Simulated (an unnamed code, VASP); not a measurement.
# MgTe: VASP beside the unnamed code

```xyz
4
Lattice="4.5776 0.0000 0.0000 -2.2888 3.9643 0.0000 0.0000 0.0000 7.4551" Properties=species:S:1:pos:R:3 pbc="T T T"
Mg    0.0000    2.6429   -0.0045
Mg    2.2888    1.3214    3.7230
Te    0.0000    2.6429    2.8002
Te    2.2888    1.3214    6.5277
```

Alike in both runs: task single point; functional HSE06; k mesh 6 × 6 × 2; no spin polarisation.

|  | VASP | unnamed code |
| --- | --- | --- |
| version | VASP 6.6.1 | unnamed code |
| potentials or method | VASP PAW PBE potentials, release 64 (Mg, Te) | plane waves, PAW |
| plane-wave cutoff (eV) | 520 | 420 |
| occupations | gaussian, width 0.01 eV | fixed |
| valence electrons in the cell | 16 | 52 |

```csv
,VASP,unnamed code,unnamed code less VASP
gap on the k mesh at the Fermi level (eV),3.21,3.32,+0.111
pressure (GPa),-0.2,-0.1,+0.17
```

VASP's potentials hold 16 valence electrons a cell and the unnamed code's 52, so a difference there can come from the potentials and not from the codes. The unnamed code's warnings: stress exchange threshold loose, stress scf threshold loose.

The k mesh is coarse, so the values compare programs but aren't converged. Spin-orbit coupling is off throughout.

How long it took:

|  | VASP | unnamed code |
| --- | --- | --- |
| wall time | not given | 158 s |
| run on | 1 core | 2 threads |
| processor | Intel Xeon 6975P-C (Granite Rapids) | Arm Neoverse V1 |
| launch command | `mpirun -np 1 vasp_std > vasp.out` | `dft run input.yaml --threads 2 --pin off --max-ram 2211MiB --backend cpu --events-out ev --progress --plain --runs-dir out` |

Each run was timed once on a host shared with other jobs, which can slow it. A run may also have computed things that aren't shown. The unnamed code was a development build. These times show the scale of the cost.
